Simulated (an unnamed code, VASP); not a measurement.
## Bi in VASP and in the unnamed code

File INCAR:

```
PREC = Accurate ; ENCUT = 520
EDIFF = 1E-8 ; ISMEAR = -1
SIGMA = 0.03 ; LREAL = F
LASPH = T ; NELM = 80
ALGO = Normal ; ISIF = 2
LWAVE = F ; LCHARG = F
GGA = PE ; LEFG = T
NBANDS = 22
```

The input KPOINTS:

```
Automatic mesh
0
Gamma
  11 11 11
```

File POSCAR:

```
Bi
1.0
    2.2729996784      1.3123169762      3.9540000000
   -2.2729996784      1.3123169762      3.9540000000
    0.0000000000     -2.6246339523      3.9540000000
Bi
2
Direct
    0.2338900000      0.2338900000      0.2338900000
    0.7661100000      0.7661100000      0.7661100000
```

Input for the unnamed code:

```yaml
crystal:
  lattice:
    - [2.2729996784, 1.3123169762, 3.954]
    - [-2.2729996784, 1.3123169762, 3.954]
    - [0.0, -2.6246339523, 3.954]
  atoms:
    - { symbol: Bi, position: [0.23389, 0.23389, 0.23389] }
    - { symbol: Bi, position: [0.76611, 0.76611, 0.76611] }
kpoints:
  mp_grid: { grid: [11, 11, 11] }
  band_path:
    path:
      - [0.0, 0.0, 0.0]
      - [0.5, 0.5, 0.5]
      - [0.7598966753, 0.2401033247, 0.5]
      - [0.5, -0.2401033247, 0.2401033247]
      - [0.5, 0.0, 0.0]
      - [0.0, 0.0, 0.0]
      - [0.3700516624, -0.3700516624, 0.0]
      - [0.6299483376, 0.0, 0.3700516624]
      - [0.5, 0.0, 0.5]
    npoints: 8
scf:
  occupations: { method: fermi_dirac, width: 0.03 }
hamiltonian:
  xc: pbe
  pseudopotentials: { kind: all_electron, datasets: crystal }
output:
  forces: true
  stress: true
  eigenvalues: true
  efg: { contact_densities: true }
```

Alike in both runs: task electric field gradients; functional PBE; k mesh 11 × 11 × 11; occupations fermi-dirac, width 0.03 eV; no spin polarisation.

|  | VASP | unnamed code |
| --- | --- | --- |
| version | VASP 6.6.1 | unnamed code |
| potentials or method | VASP PAW PBE potentials, release 64 (Bi_d), cutoff 520 eV | all-electron PAW with datasets made for the crystal, scalar-relativistic |

VASP gave:

| Property | Result |
| --- | --- |
| pressure (GPa) | 1.7 |
| traceless stress, the component that is largest in VASP (GPa) | 0.08 |
| rms of the force components (eV/Å) | 0.114 |
| size of Vzz on the site where it differs most (V/Å²) | 34.2 |

Estimate the unnamed code's values.

pressure (GPa): 1.8; traceless stress, the component that is largest in VASP (GPa): 0.08; rms of the force components (eV/Å): 0.111; size of Vzz on the site where it differs most (V/Å²): 36.3.

Atom by atom the forces differ by 0.004 eV/Å (rms over components). The unnamed code ran all-electron here, and VASP with PAW potentials.

Spin-orbit coupling is off throughout.

Cost of the runs:

|  | VASP | unnamed code |
| --- | --- | --- |
| wall time | not given | 12 s |
| run on | 1 core | 1 thread |
| processor | Intel Xeon Platinum 8488C (Sapphire Rapids) | not recorded |
| launch command | `mpirun -np 1 vasp_std > vasp.out` | `dft run input.yaml --threads 1 --pin off --max-ram 2048MiB --backend cpu --events-out ev --progress --plain --runs-dir out` |

Each time is that of a single run on a shared host, so it is rough. A time includes anything else that the run computed. The unnamed code was a development build.
